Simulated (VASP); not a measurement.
WS2: single point with PBEsol

The system is WS2, a slab with vacuum.

```
CELL_PARAMETERS angstrom
3.17645 0.00000 0.00000
-1.58823 2.75089 0.00000
0.00000 0.00000 24.94000
ATOMIC_POSITIONS crystal
S 0.66667 0.33333 0.30907
S 0.66667 0.33333 0.43387
W 0.33333 0.66667 0.37144
```

| Property | Result |
| --- | --- |
| Program | VASP 6.6.1 |
| Task | single point |
| Functional | PBEsol |
| Potentials or basis | VASP PAW PBE potentials, release 64 (S, W_sv) |
| Cutoff | 400 eV |
| k mesh | 12 × 12 × 1 |
| Occupations | gaussian, width 0.04 eV |
| Spin | no spin polarisation |
| Dipole correction | yes |
| Further INCAR settings | ALGO = Normal; EDIFF = 1e-06; NBANDS = 20; NELMDL = -8 |

| Item | Value |
| --- | --- |
| Largest force | 0.021 eV/Å |
| Band gap on the k mesh | 1.80 eV |

Forces on the atoms (eV/Å):
```
S    0.000  0.000 -0.021
S    0.000  0.000  0.000
W    0.000  0.000  0.020
```

Levels at points of the mesh, in eV from the valence-band top:
| k point | band 10 | band 11 | band 12 | band 13 | band 14 | band 15 | band 16 | band 17 |
| --- | --- | --- | --- | --- | --- | --- | --- | --- |
| (0.00, 0.00, 0.00) | -2.07 | -1.64 | -1.64 | 0.00 | 2.92 | 2.92 | 3.13 | 3.13 |
| (0.50, 0.00, 0.00) | -3.45 | -2.09 | -1.26 | -0.93 | 2.87 | 3.34 | 4.08 | 4.83 |

It took 85 s on 1 thread of Intel(R) Xeon(R) Platinum 8259CL CPU @ 2.50GHz (Skylake/Cascade Lake) (shared host), peak memory 0.31 GiB.

Caveat: the PAW data sets were made with another functional, which shifts forces and pressure a little; spin-orbit coupling is left out, which moves the levels of the heavy elements.
